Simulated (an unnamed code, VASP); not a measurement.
One calculation of Yb, two programs

POSCAR

```
Yb
1.0
    0.0000000000      2.6096620394      2.6096620394
    2.6096620394      0.0000000000      2.6096620394
    2.6096620394      2.6096620394      0.0000000000
Yb
1
Direct
    0.0000000000      0.0000000000      0.0000000000
```

Contents of INCAR.step1:

```
SYSTEM = Yb
PREC = Accurate
ENCUT = 520
ISMEAR = 1
SIGMA = 0.3
LREAL = .FALSE.
LASPH = .TRUE.
NELM = 60
NBANDS = 18
GGA = PE
ALGO = Normal
EDIFF = 1E-4
LWAVE = .TRUE.
LCHARG = .FALSE.
```

Contents of INCAR.step2:

```
SYSTEM = Yb
PREC = Accurate
ENCUT = 520
EDIFF = 1E-7
ISMEAR = 1
SIGMA = 0.3
LREAL = .FALSE.
LASPH = .TRUE.
NELM = 60
ALGO = Normal
ISIF = 2
LWAVE = .FALSE.
LCHARG = .TRUE.
METAGGA = R2SCAN
LMIXTAU = .TRUE.
LELF = .TRUE.
LVHAR = .TRUE.
NBANDS = 18
ISTART = 1
```

Contents of KPOINTS:

```
regular mesh
0
G
  10 10 10
  0 0 0
```

Input for the unnamed code:

```yaml
crystal:
  lattice:
    - [0.0, 2.6096620394, 2.6096620394]
    - [2.6096620394, 0.0, 2.6096620394]
    - [2.6096620394, 2.6096620394, 0.0]
  atoms:
    - { symbol: Yb, position: [0.0, 0.0, 0.0] }
hamiltonian:
  xc: r2scan
  pseudopotentials:
    kind: paw
    paw:
      Yb: "pseudopotentials/Yb.paw"
basis:
  ecutwfc: 500
  fft_grid_basis: typed
kpoints:
  mp_grid: { grid: [10, 10, 10], shift: [0, 0, 0] }
magnetization:
  spin_polarized: false
scf:
  occupations: { method: methfessel_paxton, width: 0.3 }
  lower_state_search: "off"
output:
  stress: true
```

Alike in both runs: task single point; functional r2SCAN; k mesh 10 × 10 × 10; occupations methfessel-paxton of order 1, width 0.3 eV; no spin polarisation.

|  | VASP | unnamed code |
| --- | --- | --- |
| version | VASP 6.6.1 | unnamed code |
| potentials or method | VASP PAW PBE potentials, release 64 (Yb) | plane waves (500 eV) with PAW, scalar-relativistic |
| plane-wave cutoff (eV) | 520 | 500 |
| valence electrons in the cell | 24 | 24 |

```csv
,VASP,unnamed code,unnamed code less VASP
pressure (GPa),-0.6,-0.5,+0.07
```

VASP's potentials were made for PBE, not for r2SCAN. With one functional, cell and mesh, what is left measures potentials, basis and numerics.

Neither program's run includes spin-orbit coupling.

Run times:

|  | unnamed code | VASP |
| --- | --- | --- |
| wall time | 3 s | not given |
| run on | 2 threads | 1 core |
| processor | Arm Neoverse V2 | AMD EPYC 7R43 (Zen 3) |
| launch command | `dft run input.yaml --threads 2 --pin off --max-ram 5120MiB --backend cpu --events-out ev --progress --plain --runs-dir out` | `mpirun -np 1 vasp_std > vasp.out` |

Each run was timed once on a host shared with other jobs, which can slow it. A time includes anything else that the run computed. The unnamed code was a development build.
